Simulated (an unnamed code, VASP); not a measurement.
# W3C2: VASP beside the unnamed code

INCAR

```
SYSTEM = W3C2
  ALGO = Normal
  EDIFF = 1E-6
  ENCUT = 520
  GGA = PE
  ISIF = 2
  ISMEAR = 0
  LASPH = .True.
  LCHARG = .False.
  LREAL = .False.
  LWAVE = .False.
  NBANDS = 61
  NELM = 80
  PREC = Accurate
  SIGMA = 0.2
```

File KPOINTS:

```
k-points
0
Gamma
  6 4 4
  0 0 0
```

The input POSCAR:

```
W3C2
1.0
    1.7908206875     -3.1017924179      0.0000000000
   -5.3724620624     -3.1017924180      0.0000000000
    0.0000000000      0.0000000000     -7.7544029564
W C
6 4
Direct
    0.5000000000      0.5000000000      0.1433204581
    0.0000000000      0.0000000000      0.1433204581
    1.0000000000      1.0000000000      0.8566795419
    0.5000000000      0.5000000000      0.8566795419
    0.0000000000      1.0000000000      0.5000000000
    0.5000000000      0.5000000000      0.5000000000
    0.5000000000      0.8333333333      0.5000000000
    1.0000000000      0.3333333333      0.5000000000
    0.0000000000      0.6666666667      0.5000000000
    0.5000000000      0.1666666667      0.5000000000
```

Input for the unnamed code:

```yaml
crystal:
  lattice:
    - [1.7908206875, -3.1017924179, 0.0]
    - [-5.3724620624, -3.101792418, 0.0]
    - [0.0, 0.0, -7.7544029564]
  atoms:
    - { symbol: W, position: [0.5, 0.5, 0.1433204581] }
    - { symbol: W, position: [0.0, 0.0, 0.1433204581] }
    - { symbol: W, position: [1.0, 1.0, 0.8566795419] }
    - { symbol: W, position: [0.5, 0.5, 0.8566795419] }
    - { symbol: W, position: [0.0, 1.0, 0.5] }
    - { symbol: W, position: [0.5, 0.5, 0.5] }
    - { symbol: C, position: [0.5, 0.8333333333, 0.5] }
    - { symbol: C, position: [1.0, 0.3333333333, 0.5] }
    - { symbol: C, position: [0.0, 0.6666666667, 0.5] }
    - { symbol: C, position: [0.5, 0.1666666667, 0.5] }
basis:
  ecutwfc: 420
kpoints:
  mp_grid: { grid: [6, 4, 4] }
hamiltonian:
  xc: pbe
scf:
  occupations: { method: gaussian, width: 0.2 }
  lower_state_search: "off"
output:
  forces: true
  stress: true
  eigenvalues: true
```

Alike in both runs: task single point; functional PBE; k mesh 6 × 4 × 4; occupations gaussian, width 0.2 eV; no spin polarisation.

```csv
,VASP,unnamed code
version,VASP 6.6.1,unnamed code
potentials or method,"VASP PAW PBE potentials, release 64 (W_sv, C)","scalar-relativistic, plane waves, PAW"
plane-wave cutoff (eV),520,420
valence electrons in the cell,100,100
```

The unnamed code gave:

```
gap on the k mesh at the Fermi level (eV)                     : none
pressure (GPa)                                                : 0.6
traceless stress, the component that is largest in VASP (GPa) : 1.51
rms of the force components (eV/Å)                            : 0.028
```

**Question.** Which values does VASP return?

**Answer.** gap on the k mesh at the Fermi level (eV): none; pressure (GPa): 1.5; traceless stress, the component that is largest in VASP (GPa): 2.42; rms of the force components (eV/Å): 0.153.

Atom by atom the forces differ by 0.146 eV/Å (rms over components). A gap of «none» marks a metal or a gap that the smearing closes.

Spin-orbit coupling is off throughout.

How long it took:

- unnamed code: 6.9 s of wall time on 1 thread of an AMD EPYC 9R45 (Zen 5), started by `dft run input.yaml --threads 1 --pin off --max-ram 2560MiB --backend cpu --events-out ev --progress --plain --runs-dir out`.

Each time is that of a single run on a shared host, so it is rough. A run may also have computed things that aren't shown. The unnamed code was a development build. These times show the scale of the cost.
